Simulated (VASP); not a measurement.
Input of a VASP 6.6.1 run:

The input INCAR:

```
SYSTEM = Ti3ZnCu3
  PREC = Accurate
  ENCUT = 520
  EDIFF = 1E-6
  ISMEAR = 0
  SIGMA = 0.1
  LREAL = .False.
  LASPH = .True.
  NELM = 100
  ALGO = Fast
  ISIF = 2
  LWAVE = .False.
  LCHARG = .False.
  GGA = PE
  NBANDS = 50
```

File KPOINTS:

```
Automatic mesh
0
Gamma
  8 8 8
  0 0 0
```

POSCAR

```
Ti3ZnCu3
1.0
    4.9304635496      0.0000000000      0.0000000000
    0.0000000000      4.9304635496      0.0000000000
    0.0000000000      0.0000000000      4.9304635496
Ti Zn Cu
3 1 3
Direct
    0.0000000000      0.5000000000      0.5000000000
    0.5000000000      0.0000000000      0.5000000000
    0.5000000000      0.5000000000      0.0000000000
    0.0000000000      0.0000000000      0.0000000000
    0.5000000000      0.0000000000      0.0000000000
    0.0000000000      0.5000000000      0.0000000000
    0.0000000000      0.0000000000      0.5000000000
```

Potentials or basis: VASP PAW PBE potentials, release 64 (Ti_sv, Zn, Cu).

Launch:

```sh
$ cat potpaw_PBE.64/Ti_sv/POTCAR potpaw_PBE.64/Zn/POTCAR potpaw_PBE.64/Cu/POTCAR > POTCAR
$ mpirun -np 1 vasp_std > vasp.out
```

Question: Predict the band gap on the k mesh.

Answer: Zero (an odd number of electrons rules out a gap without spin polarisation).

Question: Predict the pressure.

Answer: 0.2 GPa.

Timing: the PBE single point behind this (7 atoms in its input) needed 18 min of wall time on one MPI rank of AMD EPYC 7R43 (Zen 3). The host was shared, so the time is rough.
